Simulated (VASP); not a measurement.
Write the native input for VASP 6.6.1 that does the following.

```yaml
Task: single point
Functional: PBE
Dispersion: D3(BJ)
Potentials_or_basis: VASP PAW PBE potentials, release 64 (Pb_d, S)
Cutoff: 400 eV
k_mesh: 4 × 4 × 1
Occupations: fermi-dirac, width 0.1 eV
Spin: no spin polarisation
Dipole_correction: yes
Further_INCAR_settings: ALGO = Normal; EDIFF = 1e-06; NBANDS = 28; NELMDL = -8
```

The structure of PbS lies in POSCAR:

```
PbS
1.0
    4.1942038726      0.0000000000      0.0000000000
    2.0971019363      3.6322871023      0.0000000000
    0.0000000000      0.0000000000     22.1368296825
Pb S
2 2
Direct
    0.0000000000      0.0000000000      0.3839754889
    0.3333333333      0.3333333333      0.5386748370
    0.6666666667      0.6666666667      0.4613251630
    1.0000000000      0.0000000000      0.6160245111
```

One way to write it, as run:

INCAR

```
SYSTEM = PbS
ALGO = Normal
DIPOL = 0.5 0.5 0.500
EDIFF = 1E-6
ENCUT = 400
GGA = PE
GGA_COMPAT = .FALSE.
IDIPOL = 3
ISIF = 2
ISMEAR = -1
IVDW = 12
LASPH = .TRUE.
LCHARG = .TRUE.
LDIPOL = .TRUE.
LELF = .TRUE.
LREAL = .FALSE.
LVACPOTAV = .TRUE.
LVHAR = .TRUE.
LWAVE = .FALSE.
NBANDS = 28
NELM = 120
NELMDL = -8
PREC = Accurate
SIGMA = 0.1
```

KPOINTS

```
k-points
0
G
  4 4 1
  0 0 0
```

Potentials or basis: VASP PAW PBE potentials, release 64 (Pb_d, S).

Launch:

```bash
$ cat potpaw_PBE.64/Pb_d/POTCAR potpaw_PBE.64/S/POTCAR > POTCAR
$ mpirun -np 1 vasp_std > vasp.out
```

It gave:

```yaml
Largest_force: 2.467 eV/Å
Band_gap_on_the_k_mesh: 0.32 eV (least direct gap 0.63 eV)
Dispersion_energy_per_atom: -0.237 eV
```

Caveat: the k points lie up to 0.43 Å⁻¹ apart; spin-orbit coupling is left out, which moves the levels of the heavy elements.

Run time: 100 s on 1 thread of Intel(R) Xeon(R) Processor (Emerald Rapids), with other jobs on the host, peak memory 0.31 GiB.
